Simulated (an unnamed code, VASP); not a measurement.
Bi2W in VASP and in the unnamed code

POSCAR

```
Bi2W
1.0
    0.0000000000      3.4444720267      3.4444720267
    3.4444720267      0.0000000000      3.4444720267
    3.4444720267      3.4444720267      0.0000000000
W Bi
1 2
Direct
    0.0000000000      0.0000000000      0.0000000000
    0.2500000000      0.2500000000      0.2500000000
    0.7500000000      0.7500000000      0.7500000000
```

Contents of INCAR.step1:

```
SYSTEM = Bi2W
ALGO = Normal
EDIFF = 1E-4
ENCUT = 520
GGA = PE
ISMEAR = -1
LASPH = .True.
LCHARG = .False.
LREAL = .False.
LWAVE = .True.
NBANDS = 29
NELM = 100
PREC = Accurate
SIGMA = 0.08
```

INCAR.step2

```
SYSTEM = Bi2W
ALGO = Normal
EDIFF = 1E-8
ENCUT = 520
ISIF = 2
ISMEAR = -1
ISTART = 1
LASPH = .True.
LCHARG = .False.
LEFG = .True.
LMIXTAU = .True.
LREAL = .False.
LWAVE = .False.
METAGGA = R2SCAN
NBANDS = 29
NELM = 100
PREC = Accurate
SIGMA = 0.08
```

KPOINTS

```
k-points
0
Gamma
  15 15 15
  0 0 0
```

Input for the unnamed code:

```yaml
crystal:
  lattice:
    - [0.0, 3.4444720267, 3.4444720267]
    - [3.4444720267, 0.0, 3.4444720267]
    - [3.4444720267, 3.4444720267, 0.0]
  atoms:
    - { symbol: W, position: [0.0, 0.0, 0.0] }
    - { symbol: Bi, position: [0.25, 0.25, 0.25] }
    - { symbol: Bi, position: [0.75, 0.75, 0.75] }
kpoints:
  mp_grid: { grid: [15, 15, 15] }
  band_path:
    path:
      - [0.0, 0.0, 0.0]
      - [0.5, 0.0, 0.5]
      - [0.625, 0.25, 0.625]
      - [0.375, 0.375, 0.75]
      - [0.0, 0.0, 0.0]
      - [0.5, 0.5, 0.5]
      - [0.5, 0.25, 0.75]
      - [0.5, 0.0, 0.5]
    npoints: 14
scf:
  occupations: { method: fermi_dirac, width: 0.08 }
  mixing: { algorithm: broyden, beta: 0.2 }
hamiltonian:
  xc: r2scan
  pseudopotentials: { kind: paw }
output:
  forces: true
  stress: true
  eigenvalues: true
  efg: { contact_densities: true }
  populations: true
```

Alike in both runs: task electric field gradients; functional r2SCAN; k mesh 15 × 15 × 15; occupations fermi-dirac, width 0.08 eV; no spin polarisation.

```csv
,VASP,unnamed code
version,VASP 6.6.1,unnamed code
potentials or method,"VASP PAW PBE potentials, release 64 (W_sv, Bi_d)","PAW with the unnamed code's default frozen-core files, scalar-relativistic"
plane-wave cutoff (eV),520,500
valence electrons in the cell,44,44
```

```tsv
	VASP	unnamed code	unnamed code less VASP
gap on the k mesh at the Fermi level (eV)	none	none	-
pressure (GPa)	-1.7	-1.8	-0.14
```

VASP's potentials were made for PBE, not for r2SCAN. A gap of «none» marks a metal or a gap that the smearing closes.

Spin-orbit coupling is off throughout.

How long it took:

- unnamed code: 47 s of wall time on 1 thread of an Intel Xeon Platinum 8488C (Sapphire Rapids), started by `dft run input.yaml --threads 1 --pin off --max-ram 3072MiB --backend cpu --events-out ev --progress --plain --runs-dir out`.

Each run was timed once on a shared host, so it is rough. A time includes anything else that the run computed. The unnamed code was a development build.
